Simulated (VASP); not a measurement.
Runs of VASP 6.6.1 on Al3GaN4. The structure is that of space group I4/mmm (No. 139), or close to it. The cells are those of the table. 

```tsv
task	spin	cell	k mesh	cutoff (eV)	smearing	gap on the mesh (eV)	pressure (GPa)	largest force (eV/Å)
single point	collinear, ferromagnetic start	a = 5.806 Å, angles 131.8, 131.8, 70.5°, 8 atoms	6 × 6 × 6	520	gaussian 0.1 eV	none	-40.6	0.41
relaxation of cell and atoms	off	relaxed from a = 5.806 Å, angles 131.8, 131.8, 70.5°, 8 atoms	6 × 6 × 6	600	gaussian 0.1 eV	2.27	0.0	-
single point	off	a = 5.053 Å, angles 131.9, 131.9, 70.5°, 8 atoms	10 × 10 × 10	520	gaussian 0.02 eV	2.27	0.0	0.03
single point	off	a = 5.053 Å, angles 131.9, 131.9, 70.5°, 8 atoms	6 × 6 × 6	520	gaussian 0.1 eV	2.27	0.0	0.03
single point	off	a = 5.806 Å, angles 131.8, 131.8, 70.5°, 8 atoms	6 × 6 × 6	520	gaussian 0.1 eV	none	(a)	0.41
```

Alike in all rows: level PBE; potentials or basis VASP PAW PBE potentials, release 64 (Al, Ga_d, N).

Q: Fill in the values left out.

A: (a) -40.5.

A k mesh can miss the band edges, and the runs leave out spin-orbit coupling on Ga.

A gap of «none» marks levels without a gap at the run's occupations.

Wall-clock times with 8 atoms in the input: PBE single point (4 runs), 95 s to 6.2 min each; PBE cell relaxation, 13 min. They ran on one MPI rank of AMD EPYC 7R43 (Zen 3). Launch command: `mpirun -np 1 vasp_std > vasp.out`. The times give a sense of scale, and aren't a controlled comparison. The hosts were shared, so the times are rough.
